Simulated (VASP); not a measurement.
Input of a VASP 6.6.1 run:

INCAR

```
SYSTEM = P
  PREC = Accurate
  ENCUT = 520
  EDIFF = 1E-6
  ISMEAR = 0
  SIGMA = 0.02
  LREAL = .False.
  LASPH = .True.
  NELM = 60
  ALGO = Normal
  ISIF = 2
  LWAVE = .False.
  LCHARG = .True.
  GGA = PE
  LELF = .True.
  LVHAR = .True.
  NBANDS = 18
```

Contents of KPOINTS:

```
Automatic mesh
0
Gamma
  8 1 6
  0 0 0
```

The input POSCAR:

```
P
1.0
    3.2040259268      0.0000000000      0.0000000000
    0.0000000000     33.8170758158      0.0000000000
    0.0000000000      0.0000000000      4.7112538578
P
4
Direct
    0.0000000000      0.9689277472      0.5900402233
    0.0000000000      0.0310722528      0.4099597767
    0.5000000000      0.0310722528      0.0900402233
    0.5000000000      0.9689277472      0.9099597767
```

Potentials or basis: VASP PAW PBE potentials, release 64 (P).

Run with:

```sh
$ cat potpaw_PBE.64/P/POTCAR > POTCAR
$ mpirun -np 1 vasp_std > vasp.out
```

(1) Predict the band gap on the k mesh.

(2) Estimate the largest force.

Results:

(1) 0.86 eV.

(2) 0.052 eV/Å.

Caveat: there is no dipole correction, which matters where the two faces differ.

Time and hardware: the PBE single point behind this (4 atoms in its input) took 2.5 min of wall time on one MPI rank of Intel Xeon Platinum 8488C (Sapphire Rapids). The host was shared, so the time is rough.
